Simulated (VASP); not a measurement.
# Ga5O8 (a cell with a defect) in VASP: relaxation of the atoms with PBE

Aim: the relaxation of the atoms of Ga5O8 (a cell with a defect) with PBE.

All numbers are computed with VASP 6.6.1; they aren't measurements. Logs are shortened: lines on timing, memory, paths and dates and some standing lists are left out, and cuts for length are marked.

## Step 1: The cell of the first run

The cell holds a defect, 39 atoms: a = 5.399 Å, b = 10.798 Å, c = 10.798 Å, α = 55.86°, β = 55.86°, γ = 55.86°.

## Step 2: Relaxation of the atoms, PBE

The input, INCAR:

```
SYSTEM = Ga5O8
PREC     = Accurate       ! precision mode
ENCUT    = 520            ! plane-wave cutoff, eV
EDIFF    = 1E-7           ! SCF threshold, eV
ISMEAR   = 0              ! smearing method
SIGMA    = 0.01           ! smearing width, eV
LREAL    = Auto         
LASPH    = .True.         ! aspherical terms in the spheres
NELM     = 120            ! most SCF steps
ALGO     = Normal         ! electronic algorithm
ISIF     = 2              ! what is computed and relaxed
LWAVE    = .False.        ! write WAVECAR
LCHARG   = .False.        ! write CHGCAR
GGA      = PE             ! functional
IBRION   = 2              ! ionic algorithm
NSW      = 100            ! ionic steps
EDIFFG   = -0.03          ! ionic threshold
NELECT   = 342.0        
GGA_COMPAT= .False.      
NELMIN   = 4
```

The input, KPOINTS:

```
Automatic mesh
0
Gamma
  1 1 1
  0.25 0.25 0.25
```

The input, POSCAR:

```
Ga5O8
1.0
    2.5289754500      1.4601046700      4.5413080100
   -5.0579508900      2.9202093400      9.0826160100
    0.0000000000     -5.8404185800      9.0826160400
Ga O
15 24
Direct
    0.6441586500      0.3220793200      0.3220793200
    0.1441586500      0.0720793200      0.0720793200
    0.3558413500      0.1779206800      0.1779206800
    0.8558413500      0.4279206800      0.9279206800
    0.6441586500      0.3220793200      0.8220793200
    0.1441586500      0.0720793200      0.5720793200
    0.3558413500      0.1779206800      0.6779206800
    0.8558413500      0.9279206800      0.4279206800
    0.6441586500      0.8220793200      0.3220793200
    0.1441586500      0.5720793200      0.0720793200
    0.3558413500      0.6779206800      0.1779206800
    0.8558413500      0.9279206800      0.9279206800
    0.6441586500      0.8220793200      0.8220793200
    0.1441586500      0.5720793200      0.5720793200
    0.3558413500      0.6779206800      0.6779206800
    0.7500000000      0.2234501500      0.0265498500
    0.4469003100      0.0265498500      0.3750000000
    0.0530996900      0.3750000000      0.2234501500
    0.2500000000      0.2765498500      0.4734501500
    0.9469003100      0.1250000000      0.2765498500
    0.5530996900      0.4734501500      0.1250000000
    0.7500000000      0.2234501500      0.5265498500
    0.4469003100      0.0265498500      0.8750000000
    0.0530996900      0.3750000000      0.7234501500
    0.2500000000      0.2765498500      0.9734501500
    0.9469003100      0.1250000000      0.7765498500
    0.5530996900      0.4734501500      0.6250000000
    0.7500000000      0.7234501500      0.0265498500
    0.4469003100      0.5265498500      0.3750000000
    0.0530996900      0.8750000000      0.2234501500
    0.2500000000      0.7765498500      0.4734501500
    0.9469003100      0.6250000000      0.2765498500
    0.5530996900      0.9734501500      0.1250000000
    0.7500000000      0.7234501500      0.5265498500
    0.4469003100      0.5265498500      0.8750000000
    0.0530996900      0.8750000000      0.7234501500
    0.2500000000      0.7765498500      0.9734501500
    0.9469003100      0.6250000000      0.7765498500
    0.5530996900      0.9734501500      0.6250000000
```

Potentials or basis: VASP PAW PBE potentials, release 64 (Ga_d, O).

On the command line:

```sh
$ cat potpaw_PBE.64/Ga_d/POTCAR potpaw_PBE.64/O/POTCAR > POTCAR
$ mpirun -np 1 vasp_std > vasp.out
```

OUTCAR:

```text
SYSTEM = Ga5O8
   PREC = Accurate
   ENCUT = 520
   EDIFF = 1E-7
   ISMEAR = 0
   LREAL = Auto
   LASPH = .True.
   NELM = 120
   ISIF = 2
   GGA = PE
   IBRION = 2
   NSW = 100
   EDIFFG = -0.03
   NELECT = 342.0
   NELMIN = 4

 ion  position               nearest neighbor table
   1  0.644  0.322  0.322-  20 1.95  21 1.95  19 1.95  18 2.10  22 2.10  29 2.10
   2  0.144  0.072  0.072-  23 1.95  30 1.95  16 1.95  33 2.10  25 2.10  20 2.10   3 2.88
   3  0.356  0.178  0.178-  18 1.95  17 1.95  16 1.95  20 2.10  25 2.10  33 2.10   2 2.88
   4  0.856  0.428  0.928-  21 1.95  38 1.95  25 1.95  35 2.10  16 2.10  24 2.10   5 2.88
   5  0.644  0.322  0.822-  26 1.95  27 1.95  25 1.95  24 2.10  16 2.10  35 2.10   4 2.88
   6  0.144  0.072  0.572-  17 1.95  36 1.95  22 1.95  39 2.10  19 2.10  26 2.10   7 2.88
   7  0.356  0.178  0.678-  24 1.95  23 1.95  22 1.95  26 2.10  19 2.10  39 2.10   6 2.88
   8  0.856  0.928  0.428-  39 1.95  20 1.95  31 1.95  17 2.10  34 2.10  30 2.10   9 2.88
   9  0.644  0.822  0.322-  32 1.95  33 1.95  31 1.95  30 2.10  34 2.10  17 2.10   8 2.88
  10  0.144  0.572  0.072-  35 1.95  18 1.95  28 1.95  21 2.10  37 2.10  32 2.10  11 2.88
  11  0.356  0.678  0.178-  30 1.95  29 1.95  28 1.95  32 2.10  37 2.10  21 2.10  10 2.88
  12  0.856  0.928  0.928-  33 1.95  26 1.95  37 1.95  23 2.10  28 2.10  36 2.10  13 2.88
  13  0.644  0.822  0.822-  38 1.95  39 1.95  37 1.95  36 2.10  28 2.10  23 2.10  12 2.88
  14  0.144  0.572  0.572-  29 1.95  24 1.95  34 1.95  27 2.10  31 2.10  38 2.10  15 2.88
  15  0.356  0.678  0.678-  36 1.95  35 1.95  34 1.95  38 2.10  31 2.10  27 2.10  14 2.88
  16  0.750  0.223  0.027-   3 1.95   2 1.95   5 2.10   4 2.10
  17  0.447  0.027  0.375-   6 1.95   3 1.95   8 2.10   9 2.10
  18  0.053  0.375  0.223-   3 1.95  10 1.95   1 2.10
[... 7 lines left out ...]
  26  0.947  0.125  0.777-   5 1.95  12 1.95   7 2.10   6 2.10
  27  0.553  0.473  0.625-   5 1.95  14 2.10  15 2.10
  28  0.750  0.723  0.027-  11 1.95  10 1.95  13 2.10  12 2.10
  29  0.447  0.527  0.375-  14 1.95  11 1.95   1 2.10
  30  0.053  0.875  0.223-  11 1.95   2 1.95   9 2.10   8 2.10
  31  0.250  0.777  0.473-   9 1.95   8 1.95  15 2.10  14 2.10
  32  0.947  0.625  0.277-   9 1.95  11 2.10  10 2.10
  33  0.553  0.973  0.125-  12 1.95   9 1.95   2 2.10   3 2.10
  34  0.750  0.723  0.527-  15 1.95  14 1.95   9 2.10   8 2.10
  35  0.447  0.527  0.875-  10 1.95  15 1.95   4 2.10   5 2.10
  36  0.053  0.875  0.723-  15 1.95   6 1.95  13 2.10  12 2.10
  37  0.250  0.777  0.973-  13 1.95  12 1.95  11 2.10  10 2.10
  38  0.947  0.625  0.777-  13 1.95   4 1.95  15 2.10  14 2.10
  39  0.553  0.973  0.625-   8 1.95  13 1.95   6 2.10   7 2.10

  LATTYP: Found a base centered monoclinic cell.
 ALAT       =    14.7964817495
 B/A-ratio  =     0.6836693984
 C/A-ratio  =     0.3648959286
 COS(beta)  =    -0.0893299994

  Lattice vectors:

 A1 = (   7.5869263400,  -1.4601046700,  -4.5413080000)
 A2 = (   2.5289754500,   7.3005232500,  -4.5413080300)
 A3 = (   2.5289754500,   1.4601046700,   4.5413080100)

Analysis of symmetry for initial positions (statically):
=====================================================================
 Subroutine PRICEL returns:
 Original cell was already a primitive cell.

 Routine SETGRP: Setting up the symmetry group for a
 base centered monoclinic supercell.

 Subroutine GETGRP returns: Found  1 space group operations
 (whereof  1 operations were pure point group operations)
 out of a pool of  4 trial point group operations.

The static configuration has the point symmetry C_1 .

Analysis of symmetry for dynamics (positions and initial velocities):
=====================================================================
 Subroutine PRICEL returns:
 Original cell was already a primitive cell.

 Routine SETGRP: Setting up the symmetry group for a
 base centered monoclinic supercell.

 Subroutine GETGRP returns: Found  1 space group operations
 (whereof  1 operations were pure point group operations)
 out of a pool of  4 trial point group operations.

The dynamic configuration has the point symmetry C_1 .

 Subroutine INISYM returns: Found  1 space group operations
 (whereof  1 operations are pure point group operations),
 and found     1 'primitive' translations

----------------------------------------------------------------------------------------

                                     Primitive cell

  volume of cell :     402.4582

[... 108 lines left out ...]

  Shift w.r.t. Gamma in fractional coordinates (k-lattice)
     0.250000000  0.250000000  0.250000000

 Subroutine IBZKPT returns following result:
 ===========================================

 Found      1 irreducible k-points:

 Following reciprocal coordinates:
            Coordinates               Weight
  0.250000  0.250000  0.250000      2.000000
   k-points           NKPTS =      1   k-points in BZ     NKDIM =      1   number of bands    NBANDS=    205
   number of dos      NEDOS =    301   number of ions     NIONS =     39
   total plane-waves  NPLWV = 256000
   dimension x,y,z NGX =    40 NGY =   80 NGZ =   80
   dimension x,y,z NGXF=    80 NGYF=  160 NGZF=  160
   ions per type =              15  24
   NGX,Y,Z   is equivalent  to a cutoff of  12.32, 12.32, 12.32 a.u.
   NGXF,Y,Z  is equivalent  to a cutoff of  24.63, 24.63, 24.63 a.u.
 SYSTEM =  Ga5O8
   PREC   = accura    normal or accurate (medium, high low for compatibility)
   ISTART =      0    job   : 0-new  1-cont  2-samecut
   ICHARG =      2    charge: 1-file 2-atom 10-const
   ISPIN  =      1    spin polarized calculation?
   LNONCOLLINEAR =      F non collinear calculations
   LSORBIT =      F    spin-orbit coupling
   LASPH  =      T    aspherical Exc in radial PAW
   ENCUT  =  520.0 eV  38.22 Ry    6.18 a.u.  10.04 20.08 20.08*2*pi/ulx,y,z
   NELM   =    120;   NELMIN=  4; NELMDL= -5     # of ELM steps
   EDIFF  = 0.1E-06   stopping-criterion for ELM
   LREAL  =      T    real-space projection
   EDIFFG = -.3E-01   stopping-criterion for IOM
   NSW    =    100    number of steps for IOM
   IBRION =      2    ionic relax: 0-MD 1-quasi-New 2-CG
   NFREE  =      1    steps in history (QN), initial steepest desc. (CG)
   ISIF   =      2    stress and relaxation
   ISYM   =      2    0-nonsym 1-usesym 2-fastsym
   POTIM  = 0.5000    time-step for ionic-motion
   TEBEG  =    0.0;   TEEND  =   0.0 temperature during run
   PSTRESS=    0.0 pullay stress
   NELECT =     342.0000    total number of electrons
   NUPDOWN=      -1.0000    fix difference up-down
   EMIN   =  10.00;   EMAX   =-10.00  energy-range for DOS
   EFERMI =   0.00;   METHOD = LEGACY
   ISMEAR =     0;   SIGMA  =   0.01  broadening in eV -4-tet -1-fermi 0-gaus
   EFERMI_NEDOS =   21; number of points for ismear=-14 and -15
   IALGO  =     38    algorithm
   IMIX   =      4    mixing-type and parameters
     AMIX     =   0.40;   BMIX     =  1.00
     AMIX_MAG =   1.60;   BMIX_MAG =  1.00
  volume/ion in A,a.u.               =      10.32        69.64
  Fermi-wavevector in a.u.,A,eV,Ry     =   1.550636  2.930278 32.714838  2.404473
  Thomas-Fermi vector in A             =   2.655271
   LORBIT       =      0    0 simple, 1 ext, 2 COOP (PROOUT), +10 PAW based schemes
   GGA     = PE    functional components
   LHFCALC =     F    Hartree Fock is set to
   AEXX    =    0.0000 exact exchange contribution
   IVDW    =     0    specifies the selected vdW correction
   LEPSILON=     F    determine dielectric tensor
   LRPA    =     F    only Hartree local field effects (RPA)
 conjugate gradient relaxation of ions
 non-spin polarized calculation
 Gauss-broadening in eV      SIGMA  =   0.01
  energy-cutoff  :      520.00
  volume of cell :      402.46
 maximum number of plane-waves:     10836
 NGX is ok and might be reduce to    40
   NGX = 21   NGY = 41   NGZ = 41

--------------------------------------- Ionic step        1  -------------------------------------------

 number of electron     342.0000009 magnetization

 Free energy of the ion-electron system (eV)
  ---------------------------------------------------
  ext. energy  EPLUGINS =         0.00000000
  ---------------------------------------------------
  free energy    TOTEN  =      -211.36079455 eV

  energy without entropy =     -211.36079455  energy(sigma->0) =     -211.36079455

------------------------ aborting loop because EDIFF is reached ----------------------------------------

  FORCE on cell =-STRESS in cart. coord.  units (eV):
  Direction    XX          YY          ZZ          XY          YZ          ZX
  --------------------------------------------------------------------------------------
  -------------------------------------------------------------------------------------
  Total       32.5668679     32.2861339     33.4457819     -0.3732256      0.3550445      0.6647730
  in kB      129.6479864    128.5303905    133.1469239     -1.4858029      1.4134244      2.6464466
  external PRESSURE =     130.4417669 kB  Pullay stress =       0.0000000 kB
[... 200 lines left out ...]
  FREE ENERGIE OF THE ION-ELECTRON SYSTEM (eV)
  ---------------------------------------------------
  free  energy   TOTEN  =      -213.2722955928 eV

  energy  without entropy=     -213.2722955928  energy(sigma->0) =     -213.27229559

[... ionic steps 4 to 15 ...]

--------------------------------------- Ionic step       16  -------------------------------------------

 number of electron     342.0000031 magnetization

------------------------ aborting loop because EDIFF is reached ----------------------------------------
[... 141 lines left out ...]
--------------------------------------- Ionic step       18  -------------------------------------------

 number of electron     342.0000033 magnetization

 Free energy of the ion-electron system (eV)
  ---------------------------------------------------
  ext. energy  EPLUGINS =         0.00000000
  ---------------------------------------------------
  free energy    TOTEN  =      -213.84019469 eV

  energy without entropy =     -213.84019469  energy(sigma->0) =     -213.84019469

 E-fermi :   4.2844     XC(G=0): -11.7900

 val. band max:        4.1966079325   @ k =   0.2500   0.2500   0.2500
 cond. band min:       7.3069291144   @ k =   0.2500   0.2500   0.2500
 fundamental gap:      3.1103211820
 Fermi energy:         4.2844272258

 k-point     1 :       0.2500    0.2500    0.2500
  band No.  band energies     occupation
      1     -14.8991      2.00000
      2     -14.1660      2.00000
      3     -14.1497      2.00000
      4     -14.0658      2.00000
      5     -13.9887      2.00000
      6     -13.9175      2.00000
[... 175 lines left out ...]
    182      10.4778      0.00000
    183      10.5692      0.00000
 [bands above 183 left out]

------------------------ aborting loop because EDIFF is reached ----------------------------------------

  FORCE on cell =-STRESS in cart. coord.  units (eV):
  Direction    XX          YY          ZZ          XY          YZ          ZX
  --------------------------------------------------------------------------------------
  -------------------------------------------------------------------------------------
  Total       35.3121473     34.1876499     39.4322389     -0.5887014      0.1033750     -0.5402724
  in kB      140.5768835    136.1002840    156.9788778     -2.3436075      0.4115336     -2.1508127
  external PRESSURE =     144.5520151 kB  Pullay stress =       0.0000000 kB
[... 54 lines left out ...]
  FREE ENERGIE OF THE ION-ELECTRON SYSTEM (eV)
  ---------------------------------------------------
  free  energy   TOTEN  =      -213.8401946889 eV

  energy  without entropy=     -213.8401946889  energy(sigma->0) =     -213.84019469

 reached required accuracy - stopping structural energy minimisation
```

It took 1.8 h on 1 thread of Intel Xeon 8259CL, shared host; peak memory 0.62 GiB.

What came out:

| Property | Result |
| --- | --- |
| Free energy | -213.8402 eV |
| Energy gained by relaxing | 63.6 meV/atom |
| Ionic steps | 18 |
| Largest force after relaxing | 0.029 eV/Å |

Forces in eV/Å, atoms in the order of the input:
```
Ga  -0.019  0.001 -0.002
Ga   0.001 -0.001 -0.021
Ga   0.002 -0.006  0.001
Ga  -0.014  0.015 -0.012
Ga  -0.003  0.013  0.005
Ga  -0.014 -0.010  0.005
Ga  -0.014 -0.005 -0.003
Ga   0.008  0.001 -0.012
Ga   0.027  0.011  0.003
Ga   0.010  0.015  0.001
Ga   0.006  0.001 -0.001
Ga   0.001  0.000 -0.021
Ga   0.001  0.004  0.004
Ga   0.000 -0.005  0.011
Ga   0.011 -0.009  0.005
O    0.005 -0.016 -0.013
O   -0.012  0.006 -0.022
O    0.006 -0.003 -0.007
O   -0.008  0.005  0.009
O   -0.005  0.011 -0.003
O    0.003  0.001  0.000
O    0.019  0.014  0.008
O    0.000 -0.001  0.014
O    0.004 -0.012 -0.002
O    0.003 -0.014  0.000
O    0.003  0.002  0.002
O    0.002 -0.014  0.013
O   -0.010  0.008  0.001
O    0.015  0.004 -0.010
O   -0.002 -0.004 -0.011
O   -0.010  0.009  0.000
O   -0.002 -0.003  0.018
O   -0.012 -0.019 -0.004
O   -0.008  0.006 -0.007
O   -0.007 -0.009 -0.006
O    0.004  0.001  0.013
O    0.018  0.004  0.013
O   -0.009 -0.004  0.015
O    0.003  0.004  0.016
```

The path:
| step | energy change (eV) | largest force (eV/Å) | pressure (GPa) |
| --- | --- | --- | --- |
| 1 | 0.0000 | 3.4442 | 13.04 |
| 2 | -1.4406 | 3.1665 | 15.01 |
| 3 | -1.9115 | 1.1880 | 13.68 |
| 4 | -2.2578 | 0.6782 | 13.95 |
| 5 | -2.2928 | 0.6563 | 14.21 |
| 6 | -2.4101 | 0.3057 | 14.33 |
| 7 | -2.4117 | 0.3436 | 14.36 |
| 8 | -2.4523 | 0.2137 | 14.44 |
| 9 | -2.4539 | 0.2128 | 14.46 |
| 10 | -2.4681 | 0.1884 | 14.48 |
| 11 | -2.4681 | 0.1908 | 14.48 |
| 12 | -2.4739 | 0.0766 | 14.50 |
| 13 | -2.4742 | 0.0812 | 14.51 |
| 14 | -2.4771 | 0.0477 | 14.49 |
| 15 | -2.4772 | 0.0651 | 14.49 |
| 16 | -2.4786 | 0.0479 | 14.47 |
| 17 | -2.4786 | 0.0574 | 14.47 |
| 18 | -2.4794 | 0.0291 | 14.46 |

Final structure:
```cif
data_structure
_symmetry_space_group_name_H-M 'P 1'
_symmetry_Int_Tables_number 1
_cell_length_a 5.3992
_cell_length_b 10.7984
_cell_length_c 10.7984
_cell_angle_alpha 55.861
_cell_angle_beta 55.861
_cell_angle_gamma 55.861
_cell_volume 402.46
loop_
_atom_site_label
_atom_site_type_symbol
_atom_site_fract_x
_atom_site_fract_y
_atom_site_fract_z
_atom_site_occupancy
Ga1 Ga 0.64940 0.32837 0.33502 1
Ga2 Ga 0.14263 0.07507 0.07110 1
Ga3 Ga 0.35831 0.17439 0.17542 1
Ga4 Ga 0.84307 0.43258 0.92883 1
Ga5 Ga 0.64218 0.32578 0.81551 1
Ga6 Ga 0.13952 0.09416 0.56001 1
Ga7 Ga 0.35809 0.17752 0.67409 1
Ga8 Ga 0.85315 0.92712 0.42851 1
Ga9 Ga 0.64559 0.81592 0.32412 1
Ga10 Ga 0.12089 0.55955 0.09870 1
Ga11 Ga 0.34047 0.67990 0.17704 1
Ga12 Ga 0.86484 0.92390 0.92480 1
Ga13 Ga 0.64897 0.82177 0.82075 1
Ga14 Ga 0.18634 0.56299 0.56350 1
Ga15 Ga 0.36218 0.67450 0.68249 1
O1 O 0.74965 0.22265 0.02377 1
O2 O 0.44786 0.02460 0.37352 1
O3 O 0.05958 0.36445 0.21419 1
O4 O 0.27988 0.26408 0.47959 1
O5 O 0.94882 0.12214 0.27584 1
O6 O 0.55051 0.46965 0.12813 1
O7 O 0.74678 0.21272 0.53441 1
O8 O 0.44581 0.02749 0.87431 1
O9 O 0.05002 0.37665 0.72432 1
O10 O 0.24853 0.27545 0.96805 1
O11 O 0.94226 0.12484 0.77945 1
O12 O 0.52753 0.48435 0.63671 1
O13 O 0.74752 0.72319 0.02799 1
O14 O 0.43211 0.53378 0.36677 1
O15 O 0.05540 0.88033 0.22076 1
O16 O 0.24906 0.77816 0.47266 1
O17 O 0.95046 0.63989 0.26178 1
O18 O 0.55853 0.97433 0.12154 1
O19 O 0.76008 0.72139 0.52549 1
O20 O 0.43416 0.52836 0.88586 1
O21 O 0.05645 0.87644 0.72081 1
O22 O 0.25540 0.78399 0.96687 1
O23 O 0.93572 0.62664 0.78148 1
O24 O 0.55640 0.96297 0.62792 1
```

Levels at points of the mesh, in eV from the Fermi level:
| k point | band 167 | band 168 | band 169 | band 170 | band 171 | band 172 | band 173 | band 174 | band 175 | band 176 |
| --- | --- | --- | --- | --- | --- | --- | --- | --- | --- | --- |
| (0.25, 0.25, 0.25) | -0.56 | -0.52 | -0.42 | -0.23 | -0.09 | 3.02 | 5.34 | 5.44 | 5.50 | 5.59 |

Caveat: the k points lie up to 1.17 Å⁻¹ apart, too coarse for converged energies, forces and pressures; the cell carries a net charge on a neutralising background, which shifts energy and pressure; the cell is charged against a uniform background, so pressure and absolute levels hang on convention.
